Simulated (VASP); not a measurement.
# KTiPt2F6 (Fm-3m) in VASP: a series of runs, part 2 of 2

VASP 6.6.1. The steps go on from the part before.

**4. Single point, PBE**

INCAR

```
  PREC = Accurate
  ENCUT = 600
  EDIFF = 1E-6
  ISMEAR = -1
  SIGMA = 0.1
  LREAL = F
  LASPH = T
  NELM = 120
  ALGO = Normal
  ISIF = 2
  LWAVE = F
  LCHARG = F
  GGA = PE
  NBANDS = 52
  GGA_COMPAT = F
```

KPOINTS

```
Automatic mesh
0
Gamma
  4 4 4
```

POSCAR

```
KTiPt2F6
1.0
    0.0000000000      4.0134630000      4.0134630000
    4.0134630000      0.0000000000      4.0134630000
    4.0134630000      4.0134630000      0.0000000000
F Ti Pt K
6 1 2 1
Direct
    0.7807000000      0.2193000000      0.2193000000
    0.2193000000      0.7807000000      0.2193000000
    0.2193000000      0.7807000000      0.7807000000
    0.7807000000      0.2193000000      0.7807000000
    0.2193000000      0.2193000000      0.7807000000
    0.7807000000      0.7807000000      0.2193000000
    0.0000000000      0.0000000000      0.0000000000
    0.2500000000      0.2500000000      0.2500000000
    0.7500000000      0.7500000000      0.7500000000
    0.5000000000      0.5000000000      0.5000000000
```

Potentials or basis: VASP PAW PBE potentials, release 64 (F, Ti_sv, Pt, K_sv).

Started as:

```sh
$ cat potpaw_PBE.64/F/POTCAR potpaw_PBE.64/Ti_sv/POTCAR potpaw_PBE.64/Pt/POTCAR potpaw_PBE.64/K_sv/POTCAR > POTCAR
$ mpirun -np 1 vasp_std > vasp.out
```

OUTCAR:

```text
PREC = Accurate
   ENCUT = 600
   EDIFF = 1E-6
   ISMEAR = -1
   LREAL = F
   LASPH = T
   NELM = 120
   ISIF = 2
   GGA = PE

 ion  position               nearest neighbor table
   1  0.781  0.219  0.219-   7 1.76  10 2.25
   2  0.219  0.781  0.219-   7 1.76  10 2.25
   3  0.219  0.781  0.781-   7 1.76  10 2.25
   4  0.781  0.219  0.781-   7 1.76  10 2.25
   5  0.219  0.219  0.781-   7 1.76  10 2.25
   6  0.781  0.781  0.219-   7 1.76  10 2.25
   7  0.000  0.000  0.000-   1 1.76   2 1.76   3 1.76   4 1.76   5 1.76   6 1.76
   8  0.250  0.250  0.250-  10 3.48  10 3.48  10 3.48  10 3.48
   9  0.750  0.750  0.750-  10 3.48  10 3.48  10 3.48  10 3.48
  10  0.500  0.500  0.500-   1 2.25   2 2.25   3 2.25   4 2.25   5 2.25   6 2.25   8 3.48   8 3.48
                             8 3.48   8 3.48   9 3.48   9 3.48   9 3.48   9 3.48

  LATTYP: Found a face centered cubic cell.
 ALAT       =     8.0269260000

  Lattice vectors:

 A1 = (   0.0000000000,   4.0134630000,   4.0134630000)
 A2 = (   4.0134630000,   0.0000000000,   4.0134630000)
 A3 = (   4.0134630000,   4.0134630000,   0.0000000000)

Analysis of symmetry for initial positions (statically):
=====================================================================
 Subroutine PRICEL returns:
 Original cell was already a primitive cell.

 Routine SETGRP: Setting up the symmetry group for a
 face centered cubic supercell.

 Subroutine GETGRP returns: Found 48 space group operations
 (whereof 48 operations were pure point group operations)
 out of a pool of 48 trial point group operations.

The static configuration has the point symmetry O_h .

Analysis of symmetry for dynamics (positions and initial velocities):
=====================================================================
 Subroutine PRICEL returns:
 Original cell was already a primitive cell.

 Routine SETGRP: Setting up the symmetry group for a
 face centered cubic supercell.

 Subroutine GETGRP returns: Found 48 space group operations
 (whereof 48 operations were pure point group operations)
 out of a pool of 48 trial point group operations.

The dynamic configuration has the point symmetry O_h .

 Subroutine INISYM returns: Found 48 space group operations
 (whereof 48 operations are pure point group operations),
 and found     1 'primitive' translations

----------------------------------------------------------------------------------------

                                     Primitive cell

  volume of cell :     129.2968

  direct lattice vectors                    reciprocal lattice vectors
     0.000000000  4.013463000  4.013463000    -0.124580693  0.124580693  0.124580693
     4.013463000  0.000000000  4.013463000     0.124580693 -0.124580693  0.124580693
     4.013463000  4.013463000  0.000000000     0.124580693  0.124580693 -0.124580693

  length of vectors
     5.675893807  5.675893807  5.675893807     0.215780089  0.215780089  0.215780089

  position of ions in fractional coordinates (direct lattice)
     0.780700000  0.219300000  0.219300000
     0.219300000  0.780700000  0.219300000
[... 53 lines left out ...]
  0.250000  0.250000  0.000000      6.000000
  0.500000  0.250000  0.000000     24.000000
 -0.250000  0.250000  0.000000     12.000000
  0.500000  0.500000  0.000000      3.000000
 -0.250000  0.500000  0.250000      6.000000
   k-points           NKPTS =      8   k-points in BZ     NKDIM =      8   number of bands    NBANDS=     52
   number of dos      NEDOS =    301   number of ions     NIONS =     10
   total plane-waves  NPLWV = 110592
   dimension x,y,z NGX =    48 NGY =   48 NGZ =   48
   dimension x,y,z NGXF=    96 NGYF=   96 NGZF=   96
   ions per type =               6   1   2   1
   NGX,Y,Z   is equivalent  to a cutoff of  14.06, 14.06, 14.06 a.u.
   NGXF,Y,Z  is equivalent  to a cutoff of  28.12, 28.12, 28.12 a.u.
 SYSTEM =  unknown system
   PREC   = accura    normal or accurate (medium, high low for compatibility)
   ISTART =      0    job   : 0-new  1-cont  2-samecut
   ICHARG =      2    charge: 1-file 2-atom 10-const
   ISPIN  =      1    spin polarized calculation?
   LNONCOLLINEAR =      F non collinear calculations
   LSORBIT =      F    spin-orbit coupling
   LASPH  =      T    aspherical Exc in radial PAW
   ENCUT  =  600.0 eV  44.10 Ry    6.64 a.u.  11.34 11.34 11.34*2*pi/ulx,y,z
   NELM   =    120;   NELMIN=  2; NELMDL= -5     # of ELM steps
   EDIFF  = 0.1E-05   stopping-criterion for ELM
   LREAL  =      F    real-space projection
   EDIFFG = 0.1E-04   stopping-criterion for IOM
   NSW    =      0    number of steps for IOM
   IBRION =     -1    ionic relax: 0-MD 1-quasi-New 2-CG
   NFREE  =      0    steps in history (QN), initial steepest desc. (CG)
   ISIF   =      2    stress and relaxation
   ISYM   =      2    0-nonsym 1-usesym 2-fastsym
   POTIM  = 0.5000    time-step for ionic-motion
   TEBEG  =    0.0;   TEEND  =   0.0 temperature during run
   PSTRESS=    0.0 pullay stress
   NELECT =      83.0000    total number of electrons
   NUPDOWN=      -1.0000    fix difference up-down
   EMIN   =  10.00;   EMAX   =-10.00  energy-range for DOS
   EFERMI =   0.00;   METHOD = LEGACY
   ISMEAR =    -1;   SIGMA  =   0.10  broadening in eV -4-tet -1-fermi 0-gaus
   EFERMI_NEDOS =   21; number of points for ismear=-14 and -15
   IALGO  =     38    algorithm
   IMIX   =      4    mixing-type and parameters
     AMIX     =   0.40;   BMIX     =  1.00
     AMIX_MAG =   1.60;   BMIX_MAG =  1.00
  volume/ion in A,a.u.               =      12.93        87.25
  Fermi-wavevector in a.u.,A,eV,Ry     =   1.412228  2.668725 27.135309  1.994389
  Thomas-Fermi vector in A             =   2.533999
   LORBIT       =      0    0 simple, 1 ext, 2 COOP (PROOUT), +10 PAW based schemes
   GGA     = PE    functional components
   LHFCALC =     F    Hartree Fock is set to
   AEXX    =    0.0000 exact exchange contribution
   IVDW    =     0    specifies the selected vdW correction
   LEPSILON=     F    determine dielectric tensor
   LRPA    =     F    only Hartree local field effects (RPA)
 non-spin polarized calculation
  energy-cutoff  :      600.00
  volume of cell :      129.30
 maximum number of plane-waves:      4338
 NGX is ok and might be reduce to    48

 number of electron      82.9999986 magnetization

 Free energy of the ion-electron system (eV)
  ---------------------------------------------------
  ext. energy  EPLUGINS =         0.00000000
  ---------------------------------------------------
  free energy    TOTEN  =       -44.67198893 eV

  energy without entropy =      -44.27278785  energy(sigma->0) =      -44.47238839

 E-fermi :   3.8112     XC(G=0): -10.7614

 val. band max:        3.7801984482   @ k =   0.5000   0.5000   0.0000
 cond. band min:       3.9011170476   @ k =   0.2500   0.2500   0.0000
 fundamental gap:      0.1209185994
 Fermi energy:         3.8112109697

 k-point     1 :       0.0000    0.0000    0.0000
  band No.  band energies     occupation
      1     -54.2391      2.00000
      2     -30.9153      2.00000
      3     -30.9153      2.00000
      4     -30.9153      2.00000
      5     -23.7511      2.00000
      6     -20.4429      2.00000
[... 429 lines left out ...]
     51      10.1241      0.00000
     52      11.3437      0.00000

------------------------ aborting loop because EDIFF is reached ----------------------------------------

  FORCE on cell =-STRESS in cart. coord.  units (eV):
  Direction    XX          YY          ZZ          XY          YZ          ZX
  --------------------------------------------------------------------------------------
  -------------------------------------------------------------------------------------
  Total       25.2606939     25.2606939     25.2606939     -0.0000000      0.0000000     -0.0000000
  in kB      313.0171058    313.0171058    313.0171058     -0.0000000      0.0000000     -0.0000000
  external PRESSURE =     313.0171058 kB  Pullay stress =       0.0000000 kB

 VOLUME and BASIS-vectors are now :
 -----------------------------------------------------------------------------
  energy-cutoff  :      600.00
  volume of cell :      129.30
      direct lattice vectors                 reciprocal lattice vectors
     0.000000000  4.013463000  4.013463000    -0.124580693  0.124580693  0.124580693
     4.013463000  0.000000000  4.013463000     0.124580693 -0.124580693  0.124580693
     4.013463000  4.013463000  0.000000000     0.124580693  0.124580693 -0.124580693

 POSITION                                       TOTAL-FORCE (eV/Angst)
 -----------------------------------------------------------------------------------
      1.76030      4.01346      4.01346         2.691689     -0.000000     -0.000000
      4.01346      1.76030      4.01346         0.000000      2.691689     -0.000000
      6.26662      4.01346      4.01346        -2.691689     -0.000000     -0.000000
      4.01346      6.26662      4.01346         0.000000     -2.691689     -0.000000
      4.01346      4.01346      1.76030         0.000000     -0.000000      2.691689
      4.01346      4.01346      6.26662         0.000000     -0.000000     -2.691689
      0.00000      0.00000      0.00000         0.000000     -0.000000     -0.000000
      2.00673      2.00673      2.00673         0.000000     -0.000000     -0.000000
      6.02019      6.02019      6.02019         0.000000     -0.000000      0.000000
      4.01346      4.01346      4.01346         0.000000     -0.000000     -0.000000
 -----------------------------------------------------------------------------------
    total drift:                               -0.000000     -0.000000     -0.000000

  FREE ENERGIE OF THE ION-ELECTRON SYSTEM (eV)
  ---------------------------------------------------
  free  energy   TOTEN  =       -44.6719889281 eV

  energy  without entropy=      -44.2727878499  energy(sigma->0) =      -44.47238839
```

Run time: 2 min. Hardware: 1 thread of Intel Xeon 8481C, shared host; peak memory 0.36 GiB.

What came out:

```
Free energy            : -44.6720 eV
Pressure               : 31.3 GPa
Largest force          : 2.692 eV/Å
Band gap on the k mesh : zero (an odd number of electrons rules out a gap without spin polarisation)
```

Forces in eV/Å, atoms in the order of the input:
```
F    2.692  0.000  0.000
F    0.000  2.692  0.000
F   -2.692  0.000  0.000
F    0.000 -2.692  0.000
F    0.000  0.000  2.692
F    0.000  0.000 -2.692
Ti   0.000  0.000  0.000
Pt   0.000  0.000  0.000
Pt   0.000  0.000  0.000
K    0.000  0.000  0.000
```

Caveat: the cell stands under pressure; spin-orbit coupling is left out, which moves the levels of the heavy elements; an odd number of electrons without spin polarisation forces a metal; a magnetic or distorted state may lie lower; semilocal functionals often make such compounds metallic where correlation or magnetic order opens a gap, which also shifts bond lengths.

The gap in the log of VASP goes by the Fermi energy; the results here count the filled bands.